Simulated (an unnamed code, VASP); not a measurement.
Ga3Sb: VASP beside the unnamed code

Contents of INCAR:

```
SYSTEM = Ga3Sb
PREC = Accurate
ENCUT = 520
EDIFF = 1E-7
ISMEAR = 0
SIGMA = 0.15
LREAL = .False.
LASPH = .True.
NELM = 60
ALGO = Fast
ISIF = 2
LWAVE = .False.
LCHARG = .True.
GGA = PE
IVDW = 12
LELF = .True.
LVHAR = .True.
NBANDS = 30
```

The input KPOINTS:

```
regular mesh
0
Gamma
  14 14 14
  0 0 0
```

File POSCAR:

```
Ga3Sb
1.0
   -2.3161768792      2.3161768792      3.8918720101
    2.3161768792     -2.3161768792      3.8918720101
    2.3161768792      2.3161768792     -3.8918720101
Ga Sb
3 1
Direct
    0.7500000000      0.2500000000      0.5000000000
    0.2500000000      0.7500000000      0.5000000000
    0.5000000000      0.5000000000      0.0000000000
    0.0000000000      0.0000000000      0.0000000000
```

Input for the unnamed code:

```yaml
crystal:
  lattice:
    - [-2.3161768792, 2.3161768792, 3.8918720101]
    - [2.3161768792, -2.3161768792, 3.8918720101]
    - [2.3161768792, 2.3161768792, -3.8918720101]
  atoms:
    - { symbol: Ga, position: [0.75, 0.25, 0.5] }
    - { symbol: Ga, position: [0.25, 0.75, 0.5] }
    - { symbol: Ga, position: [0.5, 0.5, 0.0] }
    - { symbol: Sb, position: [0.0, 0.0, 0.0] }
basis:
  ecutwfc: 420
kpoints:
  mp_grid: { grid: [14, 14, 14] }
hamiltonian:
  xc: pbe
  pseudopotentials: { kind: paw, paw: { folder: soft_1 } }
  dispersion: d3bj
scf:
  occupations: { method: gaussian, width: 0.15 }
output:
  forces: true
  stress: true
  eigenvalues: true
```

Alike in both runs: task single point; functional PBE; dispersion D3(BJ); k mesh 14 × 14 × 14; occupations gaussian, width 0.15 eV; no spin polarisation.

|  | VASP | unnamed code |
| --- | --- | --- |
| version | VASP 6.6.1 | unnamed code |
| potentials or method | VASP PAW PBE potentials, release 64 (Ga_d, Sb) | scalar-relativistic, plane waves, PAW |
| plane-wave cutoff (eV) | 520 | 420 |
| valence electrons in the cell | 44 | 54 |

```csv
,VASP,unnamed code,unnamed code less VASP
gap on the k mesh at the Fermi level (eV),none,none,-
pressure (GPa),-0.3,-0.3,-0.02
"traceless stress, the component that is largest in VASP (GPa)",0.78,0.78,-0.009
```

A gap of «none» marks a metal or a gap that the smearing closes. VASP's potentials hold 44 valence electrons a cell and the unnamed code's 54, so a difference there can come from the potentials and not from the codes.

Neither program's run includes spin-orbit coupling.

Time and hardware:

|  | VASP | unnamed code |
| --- | --- | --- |
| wall time | not given | 45 s |
| run on | 1 core | 2 threads |
| processor | Intel Xeon Platinum 8259CL (Skylake/Cascade Lake) | Arm Neoverse N1 |
| launch command | `mpirun -np 1 vasp_std > vasp.out` | `dft run input.yaml --threads 2 --pin off --max-ram 4096MiB --backend cpu --events-out ev --progress --plain --runs-dir out` |

Each run was timed once on a shared host, so it is rough. A run may also have computed things that aren't shown. The unnamed code was a development build. These times show the scale of the cost.
